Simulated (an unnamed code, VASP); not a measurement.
YN: VASP beside the unnamed code

```
Y N
1.0
     0.00000    2.43850    2.43850
     2.43850    0.00000    2.43850
     2.43850    2.43850    0.00000
Y N
1 1
Cartesian
  0.0000 0.0000 0.0000
  2.4385 2.4385 2.4385
```

Alike in both runs: functional PBEsol; k mesh 9 × 9 × 9; occupations fermi-dirac, width 0.05 eV; no spin polarisation.

|  | VASP | unnamed code |
| --- | --- | --- |
| version | VASP 6.6.1 | unnamed code |
| potentials or method | VASP PAW PBE potentials, release 64 (Y_sv, N), cutoff 600 eV | all-electron LAPW, scalar-relativistic |
| task | single point | band structure |

|  | VASP | unnamed code | unnamed code less VASP |
| --- | --- | --- | --- |
| gap on the k mesh at the Fermi level (eV) | 0.16 | 0.16 | +0.002 |
| least direct gap on the mesh (eV) | 0.56 | 0.56 | +0.002 |
| pressure (GPa) | -2.3 | -2.1 | +0.24 |

VASP's potentials were made for PBE, not for PBEsol. The unnamed code ran all-electron here, and VASP with PAW potentials.

How long it took:

|  | VASP | unnamed code |
| --- | --- | --- |
| wall time | not given | 15 s |
| run on | 1 core | 1 thread |
| processor | Intel Xeon Platinum 8259CL (Skylake/Cascade Lake) | Arm Neoverse N1 |
| launch command | `mpirun -np 1 vasp_std > vasp.out` | `dft run input.yaml --threads 1 --pin off --max-ram 3072MiB --backend cpu --events-out ev --progress --plain --runs-dir out` |

Each time is that of a single run on a host shared with other jobs, which can slow it. A run may also have computed things that aren't shown. The unnamed code was a development build. These times show the scale of the cost.
